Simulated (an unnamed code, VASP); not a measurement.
## One calculation of TiSeS, two programs

```xyz
3
Lattice="3.3725 0.0000 0.0000 -1.6863 2.9207 0.0000 0.0000 0.0000 5.6772" Properties=species:S:1:pos:R:3 pbc="T T T"
Ti    0.0000    1.9471    5.5928
Se    1.6863    0.9736    1.5232
S     0.0000    0.0000    4.2384
```

Alike in both runs: functional LDA; k mesh 15 × 15 × 8; occupations gaussian, width 0.1 eV; no spin polarisation.

The unnamed code relaxed the structure, and its values are those at the end. VASP's run is a single point on that final structure, the one shown.

```csv
,VASP,unnamed code
version,VASP 6.6.1,unnamed code
potentials or method,"VASP PAW LDA potentials, release 64 (Ti_sv, Se, S), cutoff 520 eV","scalar-relativistic, plane waves, PAW"
valence electrons in the cell,24,34
```

```tsv
	VASP	unnamed code	unnamed code less VASP
gap on the k mesh at the Fermi level (eV)	none	none	-
pressure (GPa)	0.2	0.0	-0.18
rms of the force components (eV/Å)	0.015	0.000	-0.0146
```

LDA's correlation is that of Perdew and Zunger in VASP and of Perdew and Wang (1992) in the unnamed code. A gap of «none» marks a metal or a gap that the smearing closes. VASP's potentials hold 24 valence electrons a cell and the unnamed code's 34, so a difference there can come from the potentials and not from the codes.
